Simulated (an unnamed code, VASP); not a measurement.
## Ge in VASP and in the unnamed code

File INCAR:

```
SYSTEM = Ge
  ALGO = Normal
  EDIFF = 1E-7
  EDIFFG = -0.02
  ENCUT = 600
  GGA = CA
  IBRION = 2
  ISIF = 3
  ISMEAR = -1
  LASPH = .True.
  LCHARG = .False.
  LREAL = .False.
  LWAVE = .False.
  NELM = 100
  NSW = 80
  PREC = Accurate
  SIGMA = 0.05
```

The input KPOINTS:

```
k-points
0
Gamma
  11 11 11
  0 0 0
```

File POSCAR:

```
Ge
1.0
   -2.5744897190      2.5744897190      1.3974126432
    2.5744897190     -2.5744897190      1.3974126432
    2.5744897190      2.5744897190     -1.3974126432
Ge
2
Direct
    0.5000000000      0.5000000000      0.0000000000
    0.2500000000      0.7500000000      0.5000000000
```

input.yaml

```yaml
crystal:
  lattice:
    - [-2.574489719, 2.574489719, 1.3974126432]
    - [2.574489719, -2.574489719, 1.3974126432]
    - [2.574489719, 2.574489719, -1.3974126432]
  atoms:
    - { symbol: Ge, position: [0.5, 0.5, 0.0] }
    - { symbol: Ge, position: [0.25, 0.75, 0.5] }
kpoints:
  mp_grid: { grid: [11, 11, 11] }
scf:
  occupations: { method: fermi_dirac, width: 0.05 }
hamiltonian:
  xc: lda
  pseudopotentials: { kind: all_electron, lapw: { basis_error: 0.001 } }
output:
  forces: true
  stress: true
relax:
  f_tol: 0.02
  max_steps: 60
  cell: {}
```

Alike in both runs: task relaxation of cell and atoms; functional LDA; k mesh 11 × 11 × 11; occupations fermi-dirac, width 0.05 eV; no spin polarisation.

|  | VASP | unnamed code |
| --- | --- | --- |
| version | VASP 6.6.1 | unnamed code |
| potentials or method | VASP PAW LDA potentials, release 64 (Ge_d), cutoff 600 eV | all-electron LAPW, scalar-relativistic |

```csv
,VASP,unnamed code,unnamed code less VASP
relaxed volume (Å³/atom),17.97,17.95,-0.014
relaxed length of the cell vector where the two differ most in proportion (Å),3.861,3.862,+0.0005
```

LDA's correlation is that of Perdew and Zunger in VASP and of Perdew and Wang (1992) in the unnamed code. The unnamed code ran all-electron here, and VASP with PAW potentials.

Cost of the runs:

|  | VASP | unnamed code |
| --- | --- | --- |
| wall time | not given | 78 s |
| run on | 1 core | 1 thread |
| processor | Intel Xeon 8259CL | Arm Neoverse V1 |
| launch command | `mpirun -np 1 vasp_std > vasp.out` | `dft run input.yaml --threads 1 --pin off --max-ram 3072MiB --backend cpu --events-out ev --progress --plain --runs-dir out` |

Each time is that of a single run on a host shared with other jobs, which can slow it. The unnamed code's time covers its whole relaxation, of 5 steps. The unnamed code was a development build. These times show the scale of the cost.
